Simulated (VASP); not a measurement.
# HPb (chair sheet) in VASP: a series of runs

The runs below take HPb (chair sheet) through single point, with PBEsol.

Program: VASP 6.6.1. These are calculated values, not measurements. Logs are shortened: lines on timing, memory, paths and dates and some standing lists are left out, and cuts for length are marked.

### 1 The cell of the first run

The cell holds a slab with vacuum, 4 atoms: a = 4.666 Å, b = 4.666 Å, c = 20.422 Å, α = 90.00°, β = 90.00°, γ = 120.00°.

### 2 Single point, PBEsol (plane stretched by 0.95)

Input file INCAR:

```
SYSTEM = HPb
ALGO     = Normal         ! electronic algorithm
DIPOL    = 0.5 0.5 0.500
EDIFF    = 1E-6           ! SCF threshold, eV
ENCUT    = 520            ! plane-wave cutoff, eV
GGA      = PS             ! functional
IDIPOL   = 3            
ISIF     = 2              ! what is computed and relaxed
ISMEAR   = -1             ! smearing method
LASPH    = .True.         ! aspherical terms in the spheres
LCHARG   = .False.        ! write CHGCAR
LDIPOL   = .True.       
LREAL    = .False.        ! projectors in reciprocal space
LWAVE    = .False.        ! write WAVECAR
NBANDS   = 23             ! bands
NELM     = 100            ! most SCF steps
PREC     = Accurate       ! precision mode
SIGMA    = 0.05           ! smearing width, eV
```

Input file KPOINTS:

```
k-points
0
Gamma
  12 12 1
  0 0 0
```

Input file POSCAR:

```
HPb
1.0
    4.6662284575      0.0000000000      0.0000000000
   -2.3331142288      4.0410723841      0.0000000000
    0.0000000000      0.0000000000     20.4218000000
Pb H
2 2
Direct
    0.3333333333      0.6666666667      0.4799438513
    0.6666666667      0.3333333333      0.5200561487
    0.3333333333      0.6666666667      0.3917391839
    0.6666666667      0.3333333333      0.6082608161
```

Potentials or basis: VASP PAW PBE potentials, release 64 (Pb_d, H).

Run with:

```console
$ cat potpaw_PBE.64/Pb_d/POTCAR potpaw_PBE.64/H/POTCAR > POTCAR
$ mpirun -np 1 vasp_std > vasp.out
```

OUTCAR:

```text
SYSTEM = HPb
   EDIFF = 1E-6
   ENCUT = 520
   GGA = PS
   ISIF = 2
   ISMEAR = -1
   LASPH = .True.
   LREAL = .False.
   NELM = 100
   PREC = Accurate

 ion  position               nearest neighbor table
   1  0.333  0.667  0.480-   3 1.80   2 2.82   2 2.82   2 2.82
   2  0.667  0.333  0.520-   4 1.80   1 2.82   1 2.82   1 2.82
   3  0.333  0.667  0.392-   1 1.80
   4  0.667  0.333  0.608-   2 1.80

  LATTYP: Found a hexagonal cell.
 ALAT       =     4.6662284575
 C/A-ratio  =     4.3765109630

  Lattice vectors:

 A1 = (   4.6662284575,   0.0000000000,   0.0000000000)
 A2 = (  -2.3331142288,   4.0410723841,   0.0000000000)
 A3 = (   0.0000000000,   0.0000000000,  20.4218000000)

Analysis of symmetry for initial positions (statically):
=====================================================================
 Subroutine PRICEL returns:
 Original cell was already a primitive cell.

 Routine SETGRP: Setting up the symmetry group for a
 hexagonal supercell.

 Subroutine GETGRP returns: Found 12 space group operations
 (whereof 12 operations were pure point group operations)
 out of a pool of 24 trial point group operations.

The static configuration has the point symmetry D_3d.

Analysis of symmetry for dynamics (positions and initial velocities):
=====================================================================
 Subroutine PRICEL returns:
 Original cell was already a primitive cell.

 Routine SETGRP: Setting up the symmetry group for a
 hexagonal supercell.

 Subroutine GETGRP returns: Found 12 space group operations
 (whereof 12 operations were pure point group operations)
 out of a pool of 24 trial point group operations.

The dynamic configuration has the point symmetry D_3d.

 Subroutine INISYM returns: Found 12 space group operations
 (whereof 12 operations are pure point group operations),
 and found     1 'primitive' translations

----------------------------------------------------------------------------------------

                                     Primitive cell

  volume of cell :     385.0850

  direct lattice vectors                    reciprocal lattice vectors
     4.666228457  0.000000000  0.000000000     0.214305838  0.123729533  0.000000000
    -2.333114229  4.041072384  0.000000000     0.000000000  0.247459067  0.000000000
[... 87 lines left out ...]
   IBRION =     -1    ionic relax: 0-MD 1-quasi-New 2-CG
   NFREE  =      0    steps in history (QN), initial steepest desc. (CG)
   ISIF   =      2    stress and relaxation
   ISYM   =      2    0-nonsym 1-usesym 2-fastsym
   POTIM  = 0.5000    time-step for ionic-motion
   TEBEG  =    0.0;   TEEND  =   0.0 temperature during run
   PSTRESS=    0.0 pullay stress
   NELECT =      30.0000    total number of electrons
   NUPDOWN=      -1.0000    fix difference up-down
   EMIN   =  10.00;   EMAX   =-10.00  energy-range for DOS
   EFERMI =   0.00;   METHOD = LEGACY
   ISMEAR =    -1;   SIGMA  =   0.05  broadening in eV -4-tet -1-fermi 0-gaus
   EFERMI_NEDOS =   21; number of points for ismear=-14 and -15
   IALGO  =     38    algorithm
   IMIX   =      4    mixing-type and parameters
     AMIX     =   0.40;   BMIX     =  1.00
     AMIX_MAG =   1.60;   BMIX_MAG =  1.00
  volume/ion in A,a.u.               =      96.27       649.67
  Fermi-wavevector in a.u.,A,eV,Ry     =   0.699192  1.321281  6.651470  0.488869
  Thomas-Fermi vector in A             =   1.783003
   LORBIT       =      0    0 simple, 1 ext, 2 COOP (PROOUT), +10 PAW based schemes
   GGA     = PS    functional components
   LHFCALC =     F    Hartree Fock is set to
   AEXX    =    0.0000 exact exchange contribution
   IVDW    =     0    specifies the selected vdW correction
   LEPSILON=     F    determine dielectric tensor
   LRPA    =     F    only Hartree local field effects (RPA)
 non-spin polarized calculation
  energy-cutoff  :      520.00
  volume of cell :      385.09
 maximum number of plane-waves:     10404
 NGX is ok and might be reduce to    36
   NGX = 17   NGY = 17   NGZ = 75

 dipolmoment           0.000000      0.000000      0.000000 electrons x Angstroem

 number of electron      29.9999994 magnetization

 dipolmoment           0.000000      0.000000     -0.000000 electrons x Angstroem

 Free energy of the ion-electron system (eV)
  ---------------------------------------------------
  ext. energy  EPLUGINS =         0.00000000
  ---------------------------------------------------
  free energy    TOTEN  =       -12.40430687 eV

  energy without entropy =      -12.40276517  energy(sigma->0) =      -12.40353602

 E-fermi :  -2.7507     XC(G=0):  -2.5034

 val. band max:       -2.7706812822   @ k =   0.0000   0.0000   0.0000
 cond. band min:      -2.1950057305   @ k =   0.0833   0.0000   0.0000
 fundamental gap:      0.5756755517
 Fermi energy:        -2.7507222764

 k-point     1 :       0.0000    0.0000    0.0000
  band No.  band energies     occupation
      1     -19.9844      2.00000
      2     -19.9844      2.00000
      3     -19.7818      2.00000
      4     -19.7818      2.00000
      5     -19.7229      2.00000
      6     -19.5379      2.00000
[... 483 lines left out ...]
     22       3.9191      0.00000
     23       3.9191      0.00000

------------------------ aborting loop because EDIFF is reached ----------------------------------------

 vacuum level on the upper side and lower side of the slab       (xc-potential included)        -0.120        -0.120

  FORCE on cell =-STRESS in cart. coord.  units (eV):
  Direction    XX          YY          ZZ          XY          YZ          ZX
  --------------------------------------------------------------------------------------
  -------------------------------------------------------------------------------------
  Total        2.9942297      2.9942297      0.0423546     -0.0000000      0.0000000     -0.0000000
  in kB       12.4577339     12.4577339      0.1762196     -0.0000000      0.0000000     -0.0000000
  external PRESSURE =       8.3638958 kB  Pullay stress =       0.0000000 kB

 VOLUME and BASIS-vectors are now :
 -----------------------------------------------------------------------------
  energy-cutoff  :      520.00
  volume of cell :      385.09
      direct lattice vectors                 reciprocal lattice vectors
     4.666228457  0.000000000  0.000000000     0.214305838  0.123729533  0.000000000
    -2.333114229  4.041072384  0.000000000     0.000000000  0.247459067  0.000000000
     0.000000000  0.000000000 20.421800000     0.000000000  0.000000000  0.048967280

 POSITION                                       TOTAL-FORCE (eV/Angst)
 -----------------------------------------------------------------------------------
     -0.00000      2.69405      9.80132        -0.000000      0.000000     -0.612027
      2.33311      1.34702     10.62048         0.000000     -0.000000      0.612027
     -0.00000      2.69405      8.00002         0.000000      0.000000      0.091985
      2.33311      1.34702     12.42178         0.000000      0.000000     -0.091985
 -----------------------------------------------------------------------------------
    total drift:                                0.000000      0.000000     -0.000000

  FREE ENERGIE OF THE ION-ELECTRON SYSTEM (eV)
  ---------------------------------------------------
  free  energy   TOTEN  =       -12.4043068693 eV

  energy  without entropy=      -12.4027651725  energy(sigma->0) =      -12.40353602

 vacuum level on the upper side and lower side of the slab         1.854         1.854
```

It took 5.5 min on 1 thread of Intel Xeon 6975P-C, shared host; peak memory 0.54 GiB.

What came out:

* Free energy: -12.4043 eV
* Largest force: 0.612 eV/Å
* Band gap on the k mesh: zero (filled and empty bands touch)

Forces in eV/Å, atoms in the order of the input:
```
Pb   0.000  0.000 -0.612
Pb   0.000  0.000  0.612
H    0.000  0.000  0.092
H    0.000  0.000 -0.092
```

Levels at points of the mesh, in eV from the Fermi level:
| k point | band 11 | band 12 | band 13 | band 14 | band 15 | band 16 | band 17 | band 18 | band 19 | band 20 |
| --- | --- | --- | --- | --- | --- | --- | --- | --- | --- | --- |
| (0.00, 0.00, 0.00) | -11.20 | -6.29 | -2.21 | -0.92 | -0.02 | -0.02 | 3.08 | 3.61 | 3.61 | 4.04 |
| (0.50, 0.00, 0.00) | -9.63 | -8.13 | -3.24 | -2.55 | -1.49 | 0.93 | 3.13 | 3.82 | 5.79 | 5.79 |

Caveat: the cell differs from its parent crystal (plane stretched by 0.95); the PAW data sets were made with another functional, which shifts forces and pressure a little; spin-orbit coupling is left out, which moves the levels of the heavy elements.

### 3 Single point, PBEsol (plane stretched by 0.95)

Input file INCAR:

```
  PREC = Accurate
  ENCUT = 520
  EDIFF = 1E-6
  ISMEAR = -1
  SIGMA = 0.05
  LREAL = F
  LASPH = T
  NELM = 60
  ALGO = Normal
  ISIF = 2
  LWAVE = F
  LCHARG = F
  LDIPOL = T
  IDIPOL = 3
  DIPOL = 0.5 0.5 0.500
  GGA = PS
  NBANDS = 23
```

Input file KPOINTS:

```
regular mesh
0
Gamma
  12 12 1
```

POSCAR is that of step 2.

Potentials or basis: VASP PAW PBE potentials, release 64 (Pb_d, H).

Run with:

```console
$ cat potpaw_PBE.64/Pb_d/POTCAR potpaw_PBE.64/H/POTCAR > POTCAR
$ mpirun -np 1 vasp_std > vasp.out
```

OUTCAR:

```text
PREC = Accurate
   ENCUT = 520
   EDIFF = 1E-6
   ISMEAR = -1
   LREAL = F
   LASPH = T
   NELM = 60
   ISIF = 2
   GGA = PS

 ion  position               nearest neighbor table
   1  0.333  0.667  0.480-   3 1.80   2 2.82   2 2.82   2 2.82
   2  0.667  0.333  0.520-   4 1.80   1 2.82   1 2.82   1 2.82
   3  0.333  0.667  0.392-   1 1.80
   4  0.667  0.333  0.608-   2 1.80

  LATTYP: Found a hexagonal cell.
 ALAT       =     4.6662284575
 C/A-ratio  =     4.3765109630

  Lattice vectors:

 A1 = (   4.6662284575,   0.0000000000,   0.0000000000)
 A2 = (  -2.3331142288,   4.0410723841,   0.0000000000)
 A3 = (   0.0000000000,   0.0000000000,  20.4218000000)

Analysis of symmetry for initial positions (statically):
=====================================================================
 Subroutine PRICEL returns:
 Original cell was already a primitive cell.

 Routine SETGRP: Setting up the symmetry group for a
 hexagonal supercell.

 Subroutine GETGRP returns: Found 12 space group operations
 (whereof 12 operations were pure point group operations)
 out of a pool of 24 trial point group operations.

The static configuration has the point symmetry D_3d.

Analysis of symmetry for dynamics (positions and initial velocities):
=====================================================================
 Subroutine PRICEL returns:
 Original cell was already a primitive cell.

 Routine SETGRP: Setting up the symmetry group for a
 hexagonal supercell.

 Subroutine GETGRP returns: Found 12 space group operations
 (whereof 12 operations were pure point group operations)
 out of a pool of 24 trial point group operations.

The dynamic configuration has the point symmetry D_3d.

 Subroutine INISYM returns: Found 12 space group operations
[... 117 lines left out ...]
  Fermi-wavevector in a.u.,A,eV,Ry     =   0.699192  1.321281  6.651470  0.488869
  Thomas-Fermi vector in A             =   1.783003
   LORBIT       =      0    0 simple, 1 ext, 2 COOP (PROOUT), +10 PAW based schemes
   GGA     = PS    functional components
   LHFCALC =     F    Hartree Fock is set to
   AEXX    =    0.0000 exact exchange contribution
   IVDW    =     0    specifies the selected vdW correction
   LEPSILON=     F    determine dielectric tensor
   LRPA    =     F    only Hartree local field effects (RPA)
 non-spin polarized calculation
  energy-cutoff  :      520.00
  volume of cell :      385.09
 maximum number of plane-waves:     10404
 NGX is ok and might be reduce to    36
   NGX = 17   NGY = 17   NGZ = 75

 dipolmoment           0.000000      0.000000      0.000000 electrons x Angstroem

 number of electron      29.9999994 magnetization

 dipolmoment           0.000000      0.000000     -0.000000 electrons x Angstroem

 Free energy of the ion-electron system (eV)
  ---------------------------------------------------
  ext. energy  EPLUGINS =         0.00000000
  ---------------------------------------------------
  free energy    TOTEN  =       -12.40430687 eV

  energy without entropy =      -12.40276517  energy(sigma->0) =      -12.40353602

 E-fermi :  -2.7507     XC(G=0):  -2.5034

 val. band max:       -2.7706812822   @ k =   0.0000   0.0000   0.0000
 cond. band min:      -2.1950057305   @ k =   0.0833   0.0000   0.0000
 fundamental gap:      0.5756755517
 Fermi energy:        -2.7507222764

 k-point     1 :       0.0000    0.0000    0.0000
  band No.  band energies     occupation
      1     -19.9844      2.00000
      2     -19.9844      2.00000
      3     -19.7818      2.00000
      4     -19.7818      2.00000
      5     -19.7229      2.00000
      6     -19.5379      2.00000
[... 483 lines left out ...]
     22       3.9191      0.00000
     23       3.9191      0.00000

------------------------ aborting loop because EDIFF is reached ----------------------------------------

 vacuum level on the upper side and lower side of the slab       (xc-potential included)        -0.120        -0.120

  FORCE on cell =-STRESS in cart. coord.  units (eV):
  Direction    XX          YY          ZZ          XY          YZ          ZX
  --------------------------------------------------------------------------------------
  -------------------------------------------------------------------------------------
  Total        2.9942297      2.9942297      0.0423546     -0.0000000      0.0000000     -0.0000000
  in kB       12.4577339     12.4577339      0.1762196     -0.0000000      0.0000000     -0.0000000
  external PRESSURE =       8.3638958 kB  Pullay stress =       0.0000000 kB

 VOLUME and BASIS-vectors are now :
 -----------------------------------------------------------------------------
  energy-cutoff  :      520.00
  volume of cell :      385.09
      direct lattice vectors                 reciprocal lattice vectors
     4.666228457  0.000000000  0.000000000     0.214305838  0.123729533  0.000000000
    -2.333114229  4.041072384  0.000000000     0.000000000  0.247459067  0.000000000
     0.000000000  0.000000000 20.421800000     0.000000000  0.000000000  0.048967280

 POSITION                                       TOTAL-FORCE (eV/Angst)
 -----------------------------------------------------------------------------------
     -0.00000      2.69405      9.80132        -0.000000      0.000000     -0.612027
      2.33311      1.34702     10.62048         0.000000     -0.000000      0.612027
     -0.00000      2.69405      8.00002         0.000000      0.000000      0.091985
      2.33311      1.34702     12.42178         0.000000      0.000000     -0.091985
 -----------------------------------------------------------------------------------
    total drift:                                0.000000      0.000000     -0.000000

  FREE ENERGIE OF THE ION-ELECTRON SYSTEM (eV)
  ---------------------------------------------------
  free  energy   TOTEN  =       -12.4043068693 eV

  energy  without entropy=      -12.4027651725  energy(sigma->0) =      -12.40353602

 vacuum level on the upper side and lower side of the slab         1.854         1.854
```

stdout:

```text
POSCAR found type information on POSCAR PbH
 POSCAR found :  2 types and       4 ions
 scaLAPACK will be used
 -----------------------------------------------------------------------------
|                                                                             |
|                                                                             |
|     You enforced a specific xc type in the INCAR file but a different       |
|     I HOPE YOU KNOW WHAT YOU ARE DOING!                                     |
|                                                                             |
 -----------------------------------------------------------------------------

 LDA part: xc-table for (Slater+PW92), standard interpolation
 POSCAR, INCAR and KPOINTS ok, starting setup
 FFT: planning ... GRIDC
 FFT: planning ... GRID_SOFT
 FFT: planning ... GRID
 WAVECAR not read
 entering main loop
```

Wall time 5.3 min (1 thread of Intel Xeon 6975P-C, shared host); peak memory 0.54 GiB.

What came out:

| Item | Value |
| --- | --- |
| Free energy | -12.4043 eV |
| Largest force | 0.612 eV/Å |
| Band gap on the k mesh | zero (filled and empty bands touch) |

Forces on the atoms (eV/Å):
```
Pb   0.000  0.000 -0.612
Pb   0.000  0.000  0.612
H    0.000  0.000  0.092
H    0.000  0.000 -0.092
```

Caveat: the cell differs from its parent crystal (plane stretched by 0.95); the PAW data sets were made with another functional, which shifts forces and pressure a little; spin-orbit coupling is left out, which moves the levels of the heavy elements.

### 4 Single point, PBEsol

This run uses another cell than the first one, of 170.45 Å³/atom, 1.771 times its volume.

Input file INCAR:

```
ALGO = Normal ; DIPOL = 0.5 0.5 0.337
EDIFF = 1E-6 ; ENCUT = 520
GGA = PS ; IDIPOL = 3
ISIF = 2 ; ISMEAR = -1
LASPH = True ; LCHARG = False
LDIPOL = True ; LREAL = False
LWAVE = False ; NBANDS = 23
NELM = 80 ; PREC = Accurate
SIGMA = 0.05
```

Input file KPOINTS:

```
k-points
0
Gamma
  12 12 1
```

Input file POSCAR:

```
HPb
1.0
    4.9118194290      0.0000000000      0.0000000000
   -2.4559097145      4.2537604043      0.0000000000
    0.0000000000      0.0000000000     32.6320000032
Pb H
2 2
Direct
    0.3333333333      0.6666666667      0.3245408599
    0.6666666667      0.3333333333      0.3496439892
    0.3333333333      0.6666666667      0.2693405021
    0.6666666667      0.3333333333      0.4048443470
```

Run with:

```console
$ cat potpaw_PBE.64/Pb_d/POTCAR potpaw_PBE.64/H/POTCAR > POTCAR
$ mpirun -np 1 vasp_std > vasp.out
```

It took 12 min on 1 thread of Intel Xeon 6975P-C, shared host; peak memory 0.95 GiB.

It converged, with:

* Free energy: -12.5518 eV
* Largest force: 0.013 eV/Å
* Band gap on the k mesh: zero (filled and empty bands touch)

Forces in eV/Å, atoms in the order of the input:
```
Pb   0.000  0.000 -0.011
Pb   0.000  0.000  0.011
H    0.000  0.000  0.013
H    0.000  0.000 -0.013
```

Levels at points of the mesh, in eV from the Fermi level:
```tsv
k point	band 12	band 13	band 14	band 15	band 16	band 17	band 18	band 19
(0.00, 0.00, 0.00)	-6.29	-1.99	-1.20	-0.03	-0.03	3.39	3.39	3.43
(0.50, 0.00, 0.00)	-7.90	-2.83	-2.30	-1.22	0.83	3.30	4.01	5.47
```

Caveat: the PAW data sets were made with another functional, which shifts forces and pressure a little; spin-orbit coupling is left out, which moves the levels of the heavy elements.
